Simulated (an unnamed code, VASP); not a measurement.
## One calculation of Bi2Se3, two programs

```
Bi Se
1.0
     2.09458    1.11987   10.89308
    -2.09458    1.11987   10.89308
     0.00000   -2.51536   10.92481
Bi Se
2 3
Direct
  0.39709 0.39709 0.38454
  0.60291 0.60291 0.61546
  0.00000 0.00000 0.00000
  0.21829 0.21829 0.24131
  0.78171 0.78171 0.75869
```

Change from the starting cell: strain along c alone, the other axes held, atoms relaxed: +4.0 %.

Alike in both runs: functional PBE; k mesh 6 × 6 × 6; occupations gaussian, width 0.02 eV; no spin polarisation.

The unnamed code relaxed the structure, and its values are those at the end. VASP's run is a single point on that final structure, the one shown.

|  | VASP | unnamed code |
| --- | --- | --- |
| version | VASP 6.6.1 | unnamed code |
| potentials or method | VASP PAW PBE potentials, release 64 (Bi_d, Se) | scalar-relativistic, plane waves, PAW |
| plane-wave cutoff (eV) | 520 | 420 |
| valence electrons in the cell | 48 | 78 |

|  | VASP | unnamed code | unnamed code less VASP |
| --- | --- | --- | --- |
| gap on the k mesh at the Fermi level (eV) | 0.75 | 0.76 | +0.003 |
| least direct gap on the mesh (eV) | 0.91 | 0.91 | -0.001 |
| pressure (GPa) | -0.1 | -0.2 | -0.01 |

VASP's potentials hold 48 valence electrons a cell and the unnamed code's 78, so a difference there can come from the potentials and not from the codes. The unnamed code's warnings: stress scf threshold loose.

Neither program's run includes spin-orbit coupling.

Run times:

|  | unnamed code | VASP |
| --- | --- | --- |
| wall time | 96 s | not given |
| run on | 1 thread | 1 core |
| processor | Arm Neoverse V2 | AMD EPYC 9R45 (Zen 5) |
| launch command | `dft run input.yaml --threads 1 --pin off --max-ram 2560MiB --backend cpu --events-out ev --progress --plain --runs-dir out` | `mpirun -np 1 vasp_std > vasp.out` |

Each run was timed once on a host shared with other jobs, which can slow it. The unnamed code's time covers its whole relaxation, of 4 steps. The unnamed code was a development build. These times show the scale of the cost.
